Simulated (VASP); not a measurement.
# Ge (I4_1/amd) in VASP: single point with PBE

Aim: the single point of Ge with PBE.

Everything below comes from runs of VASP 6.6.1. Logs are shortened: lines on timing, memory, paths and dates and some standing lists are left out, and cuts for length are marked.

## 1. The cell of the first run

It takes space group I4_1/amd (No. 141, tetragonal). Conventional cell: a = 4.196 Å, b = 4.196 Å, c = 5.588 Å, α = 90.00°, β = 90.00°, γ = 90.00°. Ge (site symmetry -4m2) has 4 Ge at 2.52 Å within 3.3 Å.

## 2. Single point, PBE (strain +0.030 along x and y, -0.030 along z)

INCAR reads:

```
ALGO = Normal
EDIFF = 1E-6
ENCUT = 520
GGA = PE
ISIF = 2
ISMEAR = 0
LASPH = True
LCHARG = True
LELF = True
LREAL = False
LVHAR = True
LWAVE = False
NBANDS = 21
NELM = 80
PREC = Accurate
SIGMA = 0.15
```

KPOINTS reads:

```
k-points
0
Gamma
  18 18 18
```

POSCAR reads:

```
Ge
1.0
    0.0000000000      2.9669508140      2.7941187278
    2.9669508140      0.0000000000      2.7941187278
    2.9669508140      2.9669508140      0.0000000000
Ge
2
Direct
    0.5000000000      0.5000000000      0.5000000000
    0.7500000000      0.7500000000      0.7500000000
```

Potentials or basis: VASP PAW PBE potentials, release 64 (Ge_d).

Run with:

```console
$ cat potpaw_PBE.64/Ge_d/POTCAR > POTCAR
$ mpirun -np 1 vasp_std > vasp.out
```

OUTCAR:

```text
EDIFF = 1E-6
   ENCUT = 520
   GGA = PE
   ISIF = 2
   ISMEAR = 0
   LASPH = True
   LREAL = False
   NELM = 80
   PREC = Accurate

 ion  position               nearest neighbor table
   1  0.500  0.500  0.500-   2 2.52   2 2.52   2 2.52   2 2.52
   2  0.750  0.750  0.750-   1 2.52   1 2.52   1 2.52   1 2.52

  LATTYP: Found a body centered tetragonal cell.
 ALAT       =     4.1959020801
 C/A-ratio  =     1.3318321898

  Lattice vectors:

 A1 = (   0.0000000000,  -2.9669508140,  -2.7941187278)
 A2 = (   0.0000000000,   2.9669508140,  -2.7941187278)
 A3 = (   2.9669508140,   0.0000000000,   2.7941187278)

Analysis of symmetry for initial positions (statically):
=====================================================================
 Subroutine PRICEL returns:
 Original cell was already a primitive cell.

 Routine SETGRP: Setting up the symmetry group for a
 body centered tetragonal supercell.

 Subroutine GETGRP returns: Found 16 space group operations
 (whereof  8 operations were pure point group operations)
 out of a pool of 16 trial point group operations.

The static configuration has the point symmetry D_2d.
 The point group associated with its full space group is D_4h.

Analysis of symmetry for dynamics (positions and initial velocities):
=====================================================================
 Subroutine PRICEL returns:
 Original cell was already a primitive cell.

 Routine SETGRP: Setting up the symmetry group for a
 body centered tetragonal supercell.

 Subroutine GETGRP returns: Found 16 space group operations
 (whereof  8 operations were pure point group operations)
 out of a pool of 16 trial point group operations.

The dynamic configuration has the point symmetry D_2d.
 The point group associated with its full space group is D_4h.

 Subroutine INISYM returns: Found 16 space group operations
 (whereof  8 operations are pure point group operations),
 and found     1 'primitive' translations

----------------------------------------------------------------------------------------

                                     Primitive cell

  volume of cell :      49.1921

  direct lattice vectors                    reciprocal lattice vectors
     0.000000000  2.966950814  2.794118728    -0.168523185  0.168523185  0.178947299
     2.966950814  0.000000000  2.794118728     0.168523185 -0.168523185  0.178947299
     2.966950814  2.966950814  0.000000000     0.168523185  0.168523185 -0.178947299

  length of vectors
     4.075524089  4.075524089  4.195902080     0.298030642  0.298030642  0.298030642

  position of ions in fractional coordinates (direct lattice)
     0.500000000  0.500000000  0.500000000
     0.750000000  0.750000000  0.750000000

  ion indices of the primitive-cell ions
   primitive index   ion index
                 1           1
                 2           2

----------------------------------------------------------------------------------------

 KPOINTS: k-points

Automatic generation of k-mesh.
 Grid dimensions read from file:
 generate k-points for:   18   18   18

 Generating k-lattice:

  Cartesian coordinates                     Fractional coordinates (reciprocal lattice)
    -0.009362399  0.009362399  0.009941517     0.055555556  0.000000000  0.000000000
     0.009362399 -0.009362399  0.009941517     0.000000000  0.055555556  0.000000000
     0.009362399  0.009362399 -0.009941517    -0.000000000 -0.000000000  0.055555556

  Length of vectors
     0.016557258  0.016557258  0.016557258

  Shift w.r.t. Gamma in fractional coordinates (k-lattice)
     0.000000000  0.000000000  0.000000000

 Subroutine IBZKPT returns following result:
 ===========================================

 Found    480 irreducible k-points:

 Following reciprocal coordinates:
            Coordinates               Weight
  0.000000  0.000000  0.000000      1.000000
  0.055556 -0.000000  0.000000      8.000000
  0.111111 -0.000000  0.000000      8.000000
  0.166667  0.000000  0.000000      8.000000
  0.222222  0.000000  0.000000      8.000000
  0.277778 -0.000000  0.000000      8.000000
[... 16 lines left out ...]
 -0.277778  0.055556  0.000000      8.000000
 -0.222222  0.055556  0.000000      8.000000
 [... further k-points ...]
   k-points           NKPTS =    480   k-points in BZ     NKDIM =    480   number of bands    NBANDS=     21
   number of dos      NEDOS =    301   number of ions     NIONS =      2
   total plane-waves  NPLWV =  28800
   dimension x,y,z NGX =    30 NGY =   30 NGZ =   32
   dimension x,y,z NGXF=    60 NGYF=   60 NGZF=   64
   ions per type =               2
   NGX,Y,Z   is equivalent  to a cutoff of  12.24, 12.24, 12.68 a.u.
   NGXF,Y,Z  is equivalent  to a cutoff of  24.47, 24.47, 25.36 a.u.
 SYSTEM =  unknown system
   PREC   = accura    normal or accurate (medium, high low for compatibility)
   ISTART =      0    job   : 0-new  1-cont  2-samecut
   ICHARG =      2    charge: 1-file 2-atom 10-const
   ISPIN  =      1    spin polarized calculation?
   LNONCOLLINEAR =      F non collinear calculations
   LSORBIT =      F    spin-orbit coupling
   LASPH  =      T    aspherical Exc in radial PAW
   ENCUT  =  520.0 eV  38.22 Ry    6.18 a.u.   7.58  7.58  7.80*2*pi/ulx,y,z
   NELM   =     80;   NELMIN=  2; NELMDL= -5     # of ELM steps
   EDIFF  = 0.1E-05   stopping-criterion for ELM
   LREAL  =      F    real-space projection
   EDIFFG = 0.1E-04   stopping-criterion for IOM
   NSW    =      0    number of steps for IOM
   IBRION =     -1    ionic relax: 0-MD 1-quasi-New 2-CG
   NFREE  =      0    steps in history (QN), initial steepest desc. (CG)
   ISIF   =      2    stress and relaxation
   ISYM   =      2    0-nonsym 1-usesym 2-fastsym
   POTIM  = 0.5000    time-step for ionic-motion
   TEBEG  =    0.0;   TEEND  =   0.0 temperature during run
   PSTRESS=    0.0 pullay stress
   NELECT =      28.0000    total number of electrons
   NUPDOWN=      -1.0000    fix difference up-down
   EMIN   =  10.00;   EMAX   =-10.00  energy-range for DOS
   EFERMI =   0.00;   METHOD = LEGACY
   ISMEAR =     0;   SIGMA  =   0.15  broadening in eV -4-tet -1-fermi 0-gaus
   EFERMI_NEDOS =   21; number of points for ismear=-14 and -15
   IALGO  =     38    algorithm
   IMIX   =      4    mixing-type and parameters
     AMIX     =   0.40;   BMIX     =  1.00
     AMIX_MAG =   1.60;   BMIX_MAG =  1.00
  volume/ion in A,a.u.               =      24.60       165.98
  Fermi-wavevector in a.u.,A,eV,Ry     =   1.356737  2.563861 25.044723  1.840735
  Thomas-Fermi vector in A             =   2.483715
   LORBIT       =      0    0 simple, 1 ext, 2 COOP (PROOUT), +10 PAW based schemes
   GGA     = PE    functional components
   LHFCALC =     F    Hartree Fock is set to
   AEXX    =    0.0000 exact exchange contribution
   IVDW    =     0    specifies the selected vdW correction
   LEPSILON=     F    determine dielectric tensor
   LRPA    =     F    only Hartree local field effects (RPA)
 non-spin polarized calculation
 Gauss-broadening in eV      SIGMA  =   0.15
  energy-cutoff  :      520.00
  volume of cell :       49.19
 maximum number of plane-waves:      1343
   NGX = 15   NGY = 15   NGZ = 15

 number of electron      27.9999985 magnetization

 Free energy of the ion-electron system (eV)
  ---------------------------------------------------
  ext. energy  EPLUGINS =         0.00000000
  ---------------------------------------------------
  free energy    TOTEN  =        -9.00829601 eV

  energy without entropy =       -9.00738352  energy(sigma->0) =       -9.00783977

 E-fermi :   4.2281     XC(G=0):  -9.5430

 val. band max:        4.2171294969   @ k =   0.3889   0.0000   0.0000
 cond. band min:       4.2448889066   @ k =   0.0556  -0.0000   0.0000
 fundamental gap:      0.0277594097
 Fermi energy:         4.2280943199

 k-point     1 :       0.0000    0.0000    0.0000
  band No.  band energies     occupation
      1     -20.5040      2.00000
      2     -20.4936      2.00000
      3     -20.4936      2.00000
      4     -20.4678      2.00000
      5     -20.4662      2.00000
      6     -20.3065      2.00000
[... 13 lines left out ...]
     20      12.9359      0.00000
     21      13.9049      0.00000

 k-point     2 :       0.0556   -0.0000    0.0000
  band No.  band energies     occupation
      1     -20.5047      2.00000
      2     -20.4953      2.00000
      3     -20.4943      2.00000
      4     -20.4655      2.00000
      5     -20.4641      2.00000
      6     -20.3100      2.00000
[... 13 lines left out ...]
     20      12.7132      0.00000
     21      13.4884      0.00000

 k-point     3 :       0.1111   -0.0000    0.0000
  band No.  band energies     occupation
      1     -20.5070      2.00000
      2     -20.4988      2.00000
      3     -20.4948      2.00000
      4     -20.4601      2.00000
      5     -20.4589      2.00000
      6     -20.3159      2.00000
[... 13 lines left out ...]
     20      12.3666      0.00000
     21      12.9962      0.00000

 k-point     4 :       0.1667    0.0000    0.0000
  band No.  band energies     occupation
      1     -20.5106      2.00000
      2     -20.5025      2.00000
      3     -20.4940      2.00000
      4     -20.4535      2.00000
      5     -20.4527      2.00000
      6     -20.3220      2.00000
[... 13 lines left out ...]
     20      12.1578      0.00000
     21      12.7051      0.00000

 k-point     5 :       0.2222    0.0000    0.0000
  band No.  band energies     occupation
      1     -20.5144      2.00000
      2     -20.5056      2.00000
      3     -20.4922      2.00000
      4     -20.4471      2.00000
      5     -20.4467      2.00000
      6     -20.3276      2.00000
[... 13 lines left out ...]
     20      12.1860      0.00000
     21      12.7178      0.00000
[... 382 lines left out ...]
     20      13.5479      0.00000
     21      14.4378      0.00000

 k-point    22 :      -0.3333    0.0556    0.0000
  band No.  band energies     occupation
      1     -20.5222      2.00000
      2     -20.5117      2.00000
      3     -20.4863      2.00000
      4     -20.4368      2.00000
      5     -20.4318      2.00000
      6     -20.3377      2.00000
[... 13 lines left out ...]
     20      12.7514      0.00000
     21      13.8585      0.00000

 k-point    23 :      -0.2778    0.0556    0.0000
  band No.  band energies     occupation
      1     -20.5197      2.00000
      2     -20.5108      2.00000
      3     -20.4893      2.00000
      4     -20.4401      2.00000
      5     -20.4354      2.00000
      6     -20.3352      2.00000
[... 13 lines left out ...]
     20      12.1514      0.00000
     21      13.4920      0.00000

 k-point    24 :      -0.2222    0.0556    0.0000
  band No.  band energies     occupation
      1     -20.5165      2.00000
      2     -20.5090      2.00000
      3     -20.4922      2.00000
      4     -20.4445      2.00000
      5     -20.4407      2.00000
      6     -20.3316      2.00000
[... 13 lines left out ...]
     20      11.9673      0.00000
     21      13.1739      0.00000

 [... further k-points ...]
[... 5 lines left out ...]
  --------------------------------------------------------------------------------------
  -------------------------------------------------------------------------------------
  Total       -0.8670791     -0.8670791      0.2070451      0.0000000      0.0000000     -0.0000000
  in kB      -28.2405895    -28.2405895      6.7434179      0.0000000      0.0000000     -0.0000000
  external PRESSURE =     -16.5792537 kB  Pullay stress =       0.0000000 kB

 VOLUME and BASIS-vectors are now :
 -----------------------------------------------------------------------------
  energy-cutoff  :      520.00
  volume of cell :       49.19
      direct lattice vectors                 reciprocal lattice vectors
     0.000000000  2.966950814  2.794118728    -0.168523185  0.168523185  0.178947299
     2.966950814  0.000000000  2.794118728     0.168523185 -0.168523185  0.178947299
     2.966950814  2.966950814  0.000000000     0.168523185  0.168523185 -0.178947299

 POSITION                                       TOTAL-FORCE (eV/Angst)
 -----------------------------------------------------------------------------------
      2.96695      2.96695      2.79412         0.000000      0.000000      0.000000
      4.45043      4.45043      4.19118        -0.000000     -0.000000     -0.000000
 -----------------------------------------------------------------------------------
    total drift:                                0.000000     -0.000000      0.000000

  FREE ENERGIE OF THE ION-ELECTRON SYSTEM (eV)
  ---------------------------------------------------
  free  energy   TOTEN  =        -9.0082960120 eV

  energy  without entropy=       -9.0073835182  energy(sigma->0) =       -9.00783977
```

Wall time 3 min (1 thread of Intel Xeon 6975P-C (Granite Rapids), shared host); peak memory 0.47 GiB.

Results:

| Quantity | Value |
| --- | --- |
| Free energy | -9.0083 eV |
| Pressure | -1.7 GPa |
| Band gap on the k mesh | zero (bands 14 and 15 overlap by 0.15 eV) |

Levels at points of the mesh, in eV from the Fermi level:
| k point | band 12 | band 13 | band 14 | band 15 | band 16 | band 17 |
| --- | --- | --- | --- | --- | --- | --- |
| (0.00, 0.00, 0.00) | -0.74 | -0.15 | -0.15 | 0.27 | 2.33 | 2.62 |
| (0.50, 0.00, 0.00) | -7.25 | -1.52 | -1.05 | -0.11 | 3.53 | 3.90 |
| (0.50, 0.50, 0.00) | -8.43 | -3.05 | -3.05 | 0.56 | 0.56 | 8.87 |
| (0.50, 0.00, 0.50) | -8.68 | -2.66 | -2.66 | 0.99 | 0.99 | 8.64 |

Caveat: the cell differs from its parent crystal (strain +0.030 along x and y, -0.030 along z); semilocal functionals underestimate gaps, and a narrow one can read as zero.

The gap in the log of VASP goes by the Fermi energy; the results here count the filled bands.